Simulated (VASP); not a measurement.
# MoSe2 in VASP: notebook

The runs below take MoSe2 through single point, with PBE+D3(BJ).

All numbers are computed with VASP 6.6.1; they aren't measurements. Logs are shortened: lines on timing, memory, paths and dates and some standing lists are left out, and cuts for length are marked.

## 1. The cell of the first run

The cell holds a slab with vacuum, 3 atoms: a = 3.072 Å, b = 3.072 Å, c = 32.000 Å, α = 90.00°, β = 90.00°, γ = 120.00°.

## 2. Single point, PBE+D3(BJ)

File INCAR:

```
SYSTEM = MoSe2
PREC = Accurate
ENCUT = 400
EDIFF = 1E-6
ISMEAR = 0
SIGMA = 0.1
LREAL = .False.
LASPH = .True.
NELM = 120
ALGO = Normal
ISIF = 2
LWAVE = .False.
LCHARG = .True.
LDIPOL = .True.
IDIPOL = 3
DIPOL = 0.5 0.5 0.500
GGA = PE
IVDW = 12
LELF = .True.
LVHAR = .True.
LVACPOTAV = .True.
NBANDS = 20
GGA_COMPAT = .False.
NELMDL = -8
```

File KPOINTS:

```
regular mesh
0
Gamma
  15 15 1
  0 0 0
```

File POSCAR:

```
MoSe2
1.0
    3.0720000000      0.0000000000      0.0000000000
   -1.5360000000      2.6604300404      0.0000000000
    0.0000000000      0.0000000000     32.0000000000
Mo Se
1 2
Direct
    0.0000000000      0.0000000000      0.5000000000
    0.3333333333      0.6666666667      0.5507187500
    0.6666666667      0.3333333333      0.4492812500
```

Potentials or basis: VASP PAW PBE potentials, release 64 (Mo_sv, Se).

Run with:

```console
> cat potpaw_PBE.64/Mo_sv/POTCAR potpaw_PBE.64/Se/POTCAR > POTCAR
> mpirun -np 1 vasp_std > vasp.out
```

OUTCAR:

```text
SYSTEM = MoSe2
   PREC = Accurate
   ENCUT = 400
   EDIFF = 1E-6
   ISMEAR = 0
   LREAL = .False.
   LASPH = .True.
   NELM = 120
   ISIF = 2
   GGA = PE
   IVDW = 12
   NELMDL = -8
 IVDW          = 12

 ion  position               nearest neighbor table
   1  0.000  0.000  0.500-   2 2.40   3 2.40   2 2.40   3 2.40   3 2.40   2 2.40
   2  0.333  0.667  0.551-   1 2.40   1 2.40   1 2.40
   3  0.667  0.333  0.449-   1 2.40   1 2.40   1 2.40

  LATTYP: Found a hexagonal cell.
 ALAT       =     3.0720000000
 C/A-ratio  =    10.4166666667

  Lattice vectors:

 A1 = (   3.0720000000,   0.0000000000,   0.0000000000)
 A2 = (  -1.5360000000,   2.6604300404,   0.0000000000)
 A3 = (   0.0000000000,   0.0000000000,  32.0000000000)

Analysis of symmetry for initial positions (statically):
=====================================================================
 Subroutine PRICEL returns:
 Original cell was already a primitive cell.

 Routine SETGRP: Setting up the symmetry group for a
 hexagonal supercell.

 Subroutine GETGRP returns: Found 12 space group operations
 (whereof 12 operations were pure point group operations)
 out of a pool of 24 trial point group operations.

The static configuration has the point symmetry D_3d.

Analysis of symmetry for dynamics (positions and initial velocities):
=====================================================================
 Subroutine PRICEL returns:
 Original cell was already a primitive cell.

 Routine SETGRP: Setting up the symmetry group for a
 hexagonal supercell.

 Subroutine GETGRP returns: Found 12 space group operations
 (whereof 12 operations were pure point group operations)
 out of a pool of 24 trial point group operations.

The dynamic configuration has the point symmetry D_3d.

 Subroutine INISYM returns: Found 12 space group operations
 (whereof 12 operations are pure point group operations),
 and found     1 'primitive' translations

----------------------------------------------------------------------------------------

                                     Primitive cell

  volume of cell :     261.5309

  direct lattice vectors                    reciprocal lattice vectors
     3.072000000  0.000000000  0.000000000     0.325520833  0.187939541  0.000000000
    -1.536000000  2.660430040  0.000000000     0.000000000  0.375879082  0.000000000
     0.000000000  0.000000000 32.000000000     0.000000000  0.000000000  0.031250000

  length of vectors
     3.072000000  3.072000000 32.000000000     0.375879082  0.375879082  0.031250000

  position of ions in fractional coordinates (direct lattice)
     0.000000000  0.000000000  0.500000000
     0.333333333  0.666666667  0.550718750
     0.666666667  0.333333333  0.449281250

  ion indices of the primitive-cell ions
   primitive index   ion index
                 1           1
                 2           2
                 3           3

----------------------------------------------------------------------------------------

 KPOINTS: regular mesh

Automatic generation of k-mesh.
 Grid dimensions read from file:
 generate k-points for:   15   15    1

 Generating k-lattice:

  Cartesian coordinates                     Fractional coordinates (reciprocal lattice)
     0.021701389  0.012529303  0.000000000     0.066666667  0.000000000  0.000000000
     0.000000000  0.025058605  0.000000000     0.000000000  0.066666667  0.000000000
     0.000000000  0.000000000  0.031250000     0.000000000  0.000000000  1.000000000

  Length of vectors
     0.025058605  0.025058605  0.031250000

  Shift w.r.t. Gamma in fractional coordinates (k-lattice)
     0.000000000  0.000000000  0.000000000

 Subroutine IBZKPT returns following result:
 ===========================================

 Found     27 irreducible k-points:

 Following reciprocal coordinates:
            Coordinates               Weight
  0.000000  0.000000  0.000000      1.000000
  0.066667  0.000000  0.000000      6.000000
  0.133333 -0.000000  0.000000      6.000000
  0.200000  0.000000  0.000000      6.000000
  0.266667 -0.000000  0.000000      6.000000
  0.333333  0.000000  0.000000      6.000000
[... 16 lines left out ...]
  0.333333  0.200000  0.000000     12.000000
  0.400000  0.200000  0.000000      6.000000
 [... further k-points ...]
   k-points           NKPTS =     27   k-points in BZ     NKDIM =     27   number of bands    NBANDS=     20
   number of dos      NEDOS =    301   number of ions     NIONS =      3
   total plane-waves  NPLWV =  84000
   dimension x,y,z NGX =    20 NGY =   20 NGZ =  210
   dimension x,y,z NGXF=    40 NGYF=   40 NGZF=  420
   ions per type =               1   2
   NGX,Y,Z   is equivalent  to a cutoff of  10.82, 10.82, 10.91 a.u.
   NGXF,Y,Z  is equivalent  to a cutoff of  21.65, 21.65, 21.82 a.u.
 SYSTEM =  MoSe2
   PREC   = accura    normal or accurate (medium, high low for compatibility)
   ISTART =      0    job   : 0-new  1-cont  2-samecut
   ICHARG =      2    charge: 1-file 2-atom 10-const
   ISPIN  =      1    spin polarized calculation?
   LNONCOLLINEAR =      F non collinear calculations
   LSORBIT =      F    spin-orbit coupling
   LASPH  =      T    aspherical Exc in radial PAW
   ENCUT  =  400.0 eV  29.40 Ry    5.42 a.u.   5.01  5.01 52.18*2*pi/ulx,y,z
   NELM   =    120;   NELMIN=  2; NELMDL= -8     # of ELM steps
   EDIFF  = 0.1E-05   stopping-criterion for ELM
   LREAL  =      F    real-space projection
[... 7 lines left out ...]
   TEBEG  =    0.0;   TEEND  =   0.0 temperature during run
   PSTRESS=    0.0 pullay stress
   NELECT =      26.0000    total number of electrons
   NUPDOWN=      -1.0000    fix difference up-down
   EMIN   =  10.00;   EMAX   =-10.00  energy-range for DOS
   EFERMI =   0.00;   METHOD = LEGACY
   ISMEAR =     0;   SIGMA  =   0.10  broadening in eV -4-tet -1-fermi 0-gaus
   EFERMI_NEDOS =   21; number of points for ismear=-14 and -15
   IALGO  =     38    algorithm
   IMIX   =      4    mixing-type and parameters
     AMIX     =   0.40;   BMIX     =  1.00
     AMIX_MAG =   1.60;   BMIX_MAG =  1.00
  volume/ion in A,a.u.               =      87.18       588.30
  Fermi-wavevector in a.u.,A,eV,Ry     =   0.758388  1.433146  7.825428  0.575153
  Thomas-Fermi vector in A             =   1.856948
   LORBIT       =      0    0 simple, 1 ext, 2 COOP (PROOUT), +10 PAW based schemes
   GGA     = PE    functional components
   LHFCALC =     F    Hartree Fock is set to
   AEXX    =    0.0000 exact exchange contribution
   IVDW    =    12    specifies the selected vdW correction
   LEPSILON=     F    determine dielectric tensor
   LRPA    =     F    only Hartree local field effects (RPA)
 non-spin polarized calculation
 Gauss-broadening in eV      SIGMA  =   0.10
  energy-cutoff  :      400.00
  volume of cell :      261.53
 maximum number of plane-waves:      4807
 NGX is ok and might be reduce to    20
   NGX =  9   NGY =  9   NGZ =105

 dipolmoment           0.000000      0.000000      0.000000 electrons x Angstroem

 number of electron      26.0000010 magnetization

 dipolmoment           0.000000      0.000000     -0.000000 electrons x Angstroem

 Free energy of the ion-electron system (eV)
  ---------------------------------------------------
  ext. energy  EPLUGINS =         0.00000000
  ---------------------------------------------------
  free energy    TOTEN  =       -18.30538045 eV

  energy without entropy =      -18.30222068  energy(sigma->0) =      -18.30380056

 E-fermi :  -1.7920     XC(G=0):  -2.6515

 val. band max:       -1.7979852886   @ k =   0.2000   0.2000   0.0000
 cond. band min:      -1.6192007311   @ k =   0.2667   0.2000   0.0000
 fundamental gap:      0.1787845575
 Fermi energy:        -1.7919519353

 k-point     1 :       0.0000    0.0000    0.0000
  band No.  band energies     occupation
      1     -63.3067      2.00000
      2     -37.6324      2.00000
      3     -37.2612      2.00000
      4     -37.2612      2.00000
      5     -18.0115      2.00000
      6     -16.7771      2.00000
[... 12 lines left out ...]
     19       2.5563      0.00000
     20       2.6777      0.00000

 k-point     2 :       0.0667    0.0000    0.0000
  band No.  band energies     occupation
      1     -63.3039      2.00000
      2     -37.6267      2.00000
      3     -37.2868      2.00000
      4     -37.2669      2.00000
      5     -17.9242      2.00000
      6     -16.7388      2.00000
[... 12 lines left out ...]
     19       2.4530      0.00000
     20       2.7733      0.00000

 k-point     3 :       0.1333   -0.0000    0.0000
  band No.  band energies     occupation
      1     -63.2961      2.00000
      2     -37.6105      2.00000
      3     -37.3579      2.00000
      4     -37.2826      2.00000
      5     -17.6688      2.00000
      6     -16.6268      2.00000
[... 12 lines left out ...]
     19       2.5736      0.00000
     20       3.0569      0.00000

 k-point     4 :       0.2000    0.0000    0.0000
  band No.  band energies     occupation
      1     -63.2847      2.00000
      2     -37.5867      2.00000
      3     -37.4609      2.00000
      4     -37.3056      2.00000
      5     -17.2667      2.00000
      6     -16.4491      2.00000
[... 429 lines left out ...]
 k-point    23 :       0.3333    0.2000    0.0000
  band No.  band energies     occupation
      1     -63.2400      2.00000
      2     -37.7456      2.00000
      3     -37.5032      2.00000
      4     -37.4906      2.00000
      5     -15.5714      2.00000
      6     -15.1134      2.00000
[... 12 lines left out ...]
     19       5.2048      0.00000
     20       6.0304      0.00000

 k-point    24 :       0.4000    0.2000    0.0000
  band No.  band energies     occupation
      1     -63.2378      2.00000
      2     -37.7563      2.00000
      3     -37.5141      2.00000
      4     -37.4879      2.00000
      5     -15.5151      2.00000
      6     -14.9517      2.00000
[... 12 lines left out ...]
     19       5.0057      0.00000
     20       6.6859      0.00000

 [... further k-points ...]

------------------------ aborting loop because EDIFF is reached ----------------------------------------

 vacuum level on the upper side and lower side of the slab       (xc-potential included)        -0.139        -0.139

 Edisp (eV)   -1.20772

 E8    (eV) :    -0.5552

  FORCE on cell =-STRESS in cart. coord.  units (eV):
  Direction    XX          YY          ZZ          XY          YZ          ZX
  --------------------------------------------------------------------------------------
  -------------------------------------------------------------------------------------
  Total       8.94823     8.94823    11.55145    -0.00000     0.00000     0.00000
  in kB      54.81821    54.81821    70.76593    -0.00000     0.00000     0.00000
  external pressure =       60.13 kB  Pullay stress =        0.00 kB

 VOLUME and BASIS-vectors are now :
 -----------------------------------------------------------------------------
  energy-cutoff  :      400.00
  volume of cell :      261.53
      direct lattice vectors                 reciprocal lattice vectors
     3.072000000  0.000000000  0.000000000     0.325520833  0.187939541  0.000000000
    -1.536000000  2.660430040  0.000000000     0.000000000  0.375879082  0.000000000
     0.000000000  0.000000000 32.000000000     0.000000000  0.000000000  0.031250000

 POSITION                                       TOTAL-FORCE (eV/Angst)
 -----------------------------------------------------------------------------------
      0.00000      0.00000     16.00000        -0.000000     -0.000000     -0.000000
     -0.00000      1.77362     17.62300        -0.000000     -0.000000      3.598102
      1.53600      0.88681     14.37700         0.000000      0.000000     -3.598102
 -----------------------------------------------------------------------------------
    total drift:                               -0.000000     -0.000000      0.000000

  FREE ENERGIE OF THE ION-ELECTRON SYSTEM (eV)
  ---------------------------------------------------
  free  energy   TOTEN  =       -19.5130972483 eV

  energy  without entropy=      -19.5099374728  energy(sigma->0) =      -19.51151736

 vacuum level on the upper side and lower side of the slab         2.629         2.629
```

Wall time 4.7 min (1 thread of AMD EPYC 7R13, shared host); peak memory 0.3 GiB.

Results:

```yaml
Free_energy: -19.5131 eV
Largest_force: 3.598 eV/Å
Band_gap_on_the_k_mesh: zero (bands 13 and 14 overlap by 0.30 eV)
Dispersion_energy_per_atom: -0.403 eV
Work_function_of_the_upper_face: 4.42 eV
Work_function_of_the_lower_face: 4.42 eV
```

Forces in eV/Å, atoms in the order of the input:
```
Mo   0.000  0.000  0.000
Se   0.000  0.000  3.598
Se   0.000  0.000 -3.598
```

Levels at points of the mesh, in eV from the Fermi level:
```csv
k point,band 11,band 12,band 13,band 14,band 15,band 16
"(0.00, 0.00, 0.00)",-1.72,-1.00,-1.00,1.04,1.04,3.88
```

## 3. Single point, PBE+D3(BJ)

File INCAR:

```
SYSTEM = MoSe2
  ALGO = Normal
  DIPOL = 0.5 0.5 0.500
  EDIFF = 1E-6
  ENCUT = 400
  GGA = PE
  GGA_COMPAT = .FALSE.
  IDIPOL = 3
  ISIF = 2
  ISMEAR = 0
  IVDW = 12
  LASPH = .TRUE.
  LCHARG = .FALSE.
  LDIPOL = .TRUE.
  LREAL = .FALSE.
  LWAVE = .FALSE.
  NBANDS = 20
  NELM = 120
  NELMDL = -8
  PREC = Accurate
  SIGMA = 0.1
```

File KPOINTS:

```
k-points
0
G
  15 15 1
  0 0 0
```

File POSCAR:

```
MoSe2
1.0
    3.0720000000      0.0000000000      0.0000000000
   -1.5360000000      2.6604300404      0.0000000000
    0.0000000000      0.0000000000     32.0000000000
Mo Se
1 2
Direct
    0.0000000000      0.0000000000      0.5000000000
    0.3333333333      0.6666666667      0.5530781250
    0.6666666667      0.3333333333      0.4469218750
```

Potentials or basis: VASP PAW PBE potentials, release 64 (Mo_sv, Se).

Run with:

```console
> cat potpaw_PBE.64/Mo_sv/POTCAR potpaw_PBE.64/Se/POTCAR > POTCAR
> mpirun -np 1 vasp_std > vasp.out
```

Wall time 4.6 min (1 thread of AMD EPYC 7R13, shared host); peak memory 0.3 GiB.

Results (log left out):

```yaml
Free_energy: -19.9283 eV
Largest_force: 1.944 eV/Å
Band_gap_on_the_k_mesh: zero (bands 13 and 14 overlap by 0.27 eV)
Dispersion_energy_per_atom: -0.396 eV
```

Forces in eV/Å, atoms in the order of the input:
```
Mo   0.000  0.000  0.000
Se   0.000  0.000  1.944
Se   0.000  0.000 -1.944
```

Levels at points of the mesh, in eV from the Fermi level:
| k point | band 10 | band 11 | band 12 | band 13 | band 14 | band 15 | band 16 | band 17 |
| --- | --- | --- | --- | --- | --- | --- | --- | --- |
| (0.00, 0.00, 0.00) | -3.08 | -1.80 | -0.64 | -0.64 | 1.34 | 1.34 | 3.93 | 4.01 |

The gap in the log of VASP goes by the Fermi energy; the results here count the filled bands.